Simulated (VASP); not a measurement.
Write the native input for VASP 6.6.1 that does the following.

| Item | Value |
| --- | --- |
| Task | relaxation of cell and atoms |
| Functional | PBEsol |
| Potentials or basis | VASP PAW PBE potentials, release 64 (Pd) |
| Cutoff | 500 eV |
| k mesh | 11 × 11 × 11 |
| Occupations | fermi-dirac, width 0.1 eV |
| Spin | no spin polarisation |
| Dipole correction | no |
| Further INCAR settings | ALGO = Normal; EDIFF = 1e-07; IBRION = 2; EDIFFG = -0.02; NSW = 80; ISIF = 3 |

The structure of Pd lies in POSCAR:

```
Pd
1.0
    0.0000000000      1.9465000000      1.9465000000
    1.9465000000      0.0000000000      1.9465000000
    1.9465000000      1.9465000000      0.0000000000
Pd
1
Direct
    0.0000000000      0.0000000000      0.0000000000
```

The input as run:

INCAR

```
SYSTEM = Pd
ALGO = Normal ; EDIFF = 1E-7
EDIFFG = -0.02 ; ENCUT = 500
GGA = PS ; GGA_COMPAT = .FALSE.
IBRION = 2 ; ISIF = 3
ISMEAR = -1 ; LASPH = .TRUE.
LCHARG = .FALSE. ; LREAL = .FALSE.
LWAVE = .FALSE. ; NELM = 120
NELMIN = 4 ; NSW = 80
PREC = Accurate ; SIGMA = 0.1
```

KPOINTS

```
k-points
0
G
  11 11 11
  0 0 0
```

Potentials or basis: VASP PAW PBE potentials, release 64 (Pd).

The run is started by

```bash
$ cat potpaw_PBE.64/Pd/POTCAR > POTCAR
$ mpirun -np 1 vasp_std > vasp.out
```

Results of the run:

```yaml
Relaxed_volume: 14.58 Å³/atom
Relaxed_cell: a = 2.742 Å, b = 2.742 Å, c = 2.742 Å, α = 60.00°, β = 60.00°, γ = 60.00°
Space_group_after_relaxing_to_0.1_Å: Fm-3m (No. 225)
Energy_gained_by_relaxing: 1.2 meV/atom
Ionic_steps: 3
Pressure_after_relaxing: 0.0 GPa
Band_gap_on_the_k_mesh: zero (bands 5 and 6 overlap by 1.54 eV)
```

Caveat: the PAW data sets were made with another functional, which shifts forces and pressure a little.

It took 12 s on 1 thread of Intel Xeon 8259CL, on a shared host, peak memory 0.13 GiB.
